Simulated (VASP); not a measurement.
Set up this calculation in VASP 6.6.1, as the native input.

```yaml
Task: single point
Functional: PBE
Potentials_or_basis: VASP PAW PBE potentials, release 64 (Ti_sv, Si)
Cutoff: 400 eV
k_mesh: 5 × 5 × 1
Occupations: methfessel-paxton, width 0.1 eV
Spin: no spin polarisation
Dipole_correction: yes
Further_INCAR_settings: ALGO = Normal; EDIFF = 1e-06; NBANDS = 75; NELMDL = -8
```

The structure of TiSi2 lies in POSCAR:

```
TiSi2
1.0
    5.9515990508      0.0000000000      0.0000000000
    0.2132504956      5.9477773969      0.0000000000
    0.0000000000      0.0000000000     20.0074668841
Ti Si
6 12
Direct
    0.0000000000      0.7500000000      0.3518413235
    0.5000000000      0.7500000000      0.4098609413
    0.5000000000      0.2500000000      0.4702512814
    0.0000000000      0.2500000000      0.5297486844
    0.0000000000      0.7500000000      0.5901390378
    0.5000000000      0.7500000000      0.6481586658
    0.2863516348      0.4229814213      0.3595146483
    0.7136483652      0.0770185787      0.3595146483
    0.1782932881      0.0705128268      0.4059685055
    0.8217067119      0.4294871732      0.4059685055
    0.8424607434      0.9042925364      0.4705035364
    0.1575392566      0.5957074636      0.4705035364
    0.6575391447      0.5957074545      0.5294964782
    0.3424608553      0.9042925455      0.5294964782
    0.3217066178      0.4294871680      0.5940315073
    0.6782933822      0.0705128320      0.5940315073
    0.2136482815      0.0770185849      0.6404853573
    0.7863517185      0.4229814151      0.6404853573
```

The input as run:

INCAR

```
PREC = Accurate ; ENCUT = 400
EDIFF = 1E-6 ; ISMEAR = 1
SIGMA = 0.1 ; LREAL = False
LASPH = True ; NELM = 120
ALGO = Normal ; ISIF = 2
LWAVE = False ; LCHARG = False
LDIPOL = True ; IDIPOL = 3
DIPOL = 0.5 0.5 0.500 ; GGA = PE
NBANDS = 75 ; GGA_COMPAT = False
NELMDL = -8
```

KPOINTS

```
regular mesh
0
Gamma
  5 5 1
```

Potentials or basis: VASP PAW PBE potentials, release 64 (Ti_sv, Si).

The run is started by

```console
$ cat potpaw_PBE.64/Ti_sv/POTCAR potpaw_PBE.64/Si/POTCAR > POTCAR
$ mpirun -np 1 vasp_std > vasp.out
```

It gave:

```
Largest force          : 0.067 eV/Å
Band gap on the k mesh : zero (bands 60 and 61 overlap by 0.19 eV)
```

Wall time 26 min on 1 thread of Oxide Virtual Turin-like Processor, with other jobs on the host, peak memory 0.68 GiB.
